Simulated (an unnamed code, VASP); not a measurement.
# Be3CdSe4: VASP beside the unnamed code

INCAR

```
SYSTEM = Be3CdSe4
ALGO = Normal ; EDIFF = 1E-6
EDIFFG = -0.01 ; ENCUT = 600
GGA = PE ; IBRION = 2
ISIF = 3 ; ISMEAR = 0
LASPH = .True. ; LCHARG = .False.
LREAL = .False. ; LWAVE = .False.
NELM = 60 ; NSW = 100
PREC = Accurate ; SIGMA = 0.02
```

File KPOINTS:

```
k-points
0
Gamma
  6 6 6
  0 0 0
```

File POSCAR:

```
Be3CdSe4
1.0
   -2.7319229915      2.7319229915      5.3651581083
    2.7319229915     -2.7319229915      5.3651581083
    2.7319229915      2.7319229915     -5.3651581083
Be Cd Se
3 1 4
Direct
    0.5000000000      0.5000000000      0.0000000000
    0.7500000000      0.2500000000      0.5000000000
    0.2500000000      0.7500000000      0.5000000000
    0.0000000000      0.0000000000      0.0000000000
    0.4153589452      0.8580801116      0.0000000000
    0.8580801116      0.4153589452      0.0000000000
    0.1419198884      0.1419198884      0.5572788336
    0.5846410548      0.5846410548      0.4427211664
```

Input for the unnamed code:

```yaml
crystal:
  lattice:
    - [-2.7319229915, 2.7319229915, 5.3651581083]
    - [2.7319229915, -2.7319229915, 5.3651581083]
    - [2.7319229915, 2.7319229915, -5.3651581083]
  atoms:
    - { symbol: Be, position: [0.5, 0.5, 0.0] }
    - { symbol: Be, position: [0.75, 0.25, 0.5] }
    - { symbol: Be, position: [0.25, 0.75, 0.5] }
    - { symbol: Cd, position: [0.0, 0.0, 0.0] }
    - { symbol: Se, position: [0.4153589452, 0.8580801116, 0.0] }
    - { symbol: Se, position: [0.8580801116, 0.4153589452, 0.0] }
    - { symbol: Se, position: [0.1419198884, 0.1419198884, 0.5572788336] }
    - { symbol: Se, position: [0.5846410548, 0.5846410548, 0.4427211664] }
basis:
  ecutwfc: 420
kpoints:
  mp_grid: { grid: [6, 6, 6] }
hamiltonian:
  xc: pbe
scf:
  occupations: { method: gaussian, width: 0.02 }
output:
  forces: true
  stress: true
  eigenvalues: true
relax:
  adjacent_minimum: "off"
  f_tol: 0.01
  max_steps: 80
  cell: { stress_tol: 0.05 }
```

Alike in both runs: task relaxation of cell and atoms; functional PBE; k mesh 6 × 6 × 6; occupations gaussian, width 0.02 eV; no spin polarisation.

|  | VASP | unnamed code |
| --- | --- | --- |
| version | VASP 6.6.1 | unnamed code |
| potentials or method | VASP PAW PBE potentials, release 64 (Be, Cd, Se) | scalar-relativistic, plane waves, PAW |
| plane-wave cutoff (eV) | 600 | 420 |
| valence electrons in the cell | 42 | 90 |

VASP gave:

| Quantity | Value |
| --- | --- |
| gap on the k mesh at the Fermi level, each at its own relaxed structure (eV) | 2.59 |
| relaxed volume (Å³/atom) | 20.02 |
| relaxed length of the cell vector where the two differ most in proportion (Å) | 6.615 |

Question: Which values does the unnamed code return?

Answer: gap on the k mesh at the Fermi level, each at its own relaxed structure (eV): 2.61; relaxed volume (Å³/atom): 19.97; relaxed length of the cell vector where the two differ most in proportion (Å): 6.610.

VASP's potentials hold 42 valence electrons a cell and the unnamed code's 90, so a difference there can come from the potentials and not from the codes.

Cost of the runs:

- unnamed code: 51 s of wall time on 1 thread of an Intel Xeon 6975P-C (Granite Rapids), started by `dft run input.yaml --threads 1 --pin off --max-ram 2560MiB --backend cpu --events-out ev --progress --plain --runs-dir out`.

Each time is that of a single run on a shared host, so it is rough. The unnamed code's time covers its whole relaxation, of 4 steps. The unnamed code was a development build.
